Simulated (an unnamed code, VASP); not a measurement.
# MnSi: VASP beside the unnamed code

The input INCAR:

```
PREC = Accurate ; ENCUT = 600
EDIFF = 1E-6 ; ISMEAR = 0
SIGMA = 0.1 ; LREAL = False
LASPH = True ; NELM = 150
ALGO = Fast ; ISIF = 3
LWAVE = False ; LCHARG = False
ISPIN = 2 ; MAGMOM = 2.73 -0.14
LORBIT = 11 ; LMAXMIX = 4
GGA = PE ; IBRION = 2
NSW = 100 ; EDIFFG = -0.01
```

Contents of KPOINTS:

```
Automatic mesh
0
Gamma
  20 20 20
```

Contents of POSCAR:

```
MnSi
1.0
    0.0000000000      2.4364189200      2.4364189200
    2.4364189200      0.0000000000      2.4364189200
    2.4364189200      2.4364189200      0.0000000000
Mn Si
1 1
Direct
    0.0000000000      0.0000000000      0.0000000000
    0.5000000000      0.5000000000      0.5000000000
```

Input for the unnamed code:

```yaml
crystal:
  lattice:
    - [0.0, 2.43641892, 2.43641892]
    - [2.43641892, 0.0, 2.43641892]
    - [2.43641892, 2.43641892, 0.0]
  atoms:
    - { symbol: Mn, position: [0.0, 0.0, 0.0], spin: 2.73 }
    - { symbol: Si, position: [0.5, 0.5, 0.5], spin: -0.14 }
basis:
  ecutwfc: 420
kpoints:
  mp_grid: { grid: [20, 20, 20] }
hamiltonian:
  xc: pbe
scf:
  occupations: { method: gaussian, width: 0.1 }
output:
  forces: true
  stress: true
  eigenvalues: true
  populations: true
  write_density: true
  write_potential: true
  elf: true
  volumetric_format: npy
magnetization:
  spin_polarized: true
relax:
  adjacent_minimum: "off"
  f_tol: 0.01
  max_steps: 80
  cell: { stress_tol: 0.05 }
```

Change from the starting cell: species swapped into the TePb type (Fm-3m, No. 225).

Alike in both runs: task relaxation of cell and atoms; functional PBE; k mesh 20 × 20 × 20; occupations gaussian, width 0.1 eV; collinear spin.

|  | VASP | unnamed code |
| --- | --- | --- |
| version | VASP 6.6.1 | unnamed code |
| potentials or method | VASP PAW PBE potentials, release 64 (Mn_pv, Si) | scalar-relativistic, plane waves, PAW |
| plane-wave cutoff (eV) | 600 | 420 |
| valence electrons in the cell | 17 | 19 |

|  | VASP | unnamed code | unnamed code less VASP |
| --- | --- | --- | --- |
| gap on the k mesh at the Fermi level, each at its own relaxed structure (eV) | none | none | - |
| net moment per atom (μB) | 1.24 | 1.24 | +0.004 |
| size of the moment on the site where the two differ most (μB) | 2.58 | 2.49 | -0.088 |
| relaxed volume (Å³/atom) | 14.21 | 14.23 | +0.012 |
| relaxed length of the cell vector where the two differ most in proportion (Å) | 3.426 | 3.427 | +0.0010 |

Site moments also hang on the region over which each program counts them. A gap of «none» marks a metal or a gap that the smearing closes. VASP's potentials hold 17 valence electrons a cell and the unnamed code's 19, so a difference there can come from the potentials and not from the codes.

Time and hardware:

- unnamed code: 33 s of wall time on 1 thread of an Intel Xeon 6975P-C (Granite Rapids), started by `dft run input.yaml --threads 1 --pin off --max-ram 2560MiB --backend cpu --events-out ev --progress --plain --runs-dir out`.

Each time is that of a single run on a shared host, so it is rough. The unnamed code's time covers its whole relaxation, of 4 steps. The unnamed code was a development build. These times show the scale of the cost.
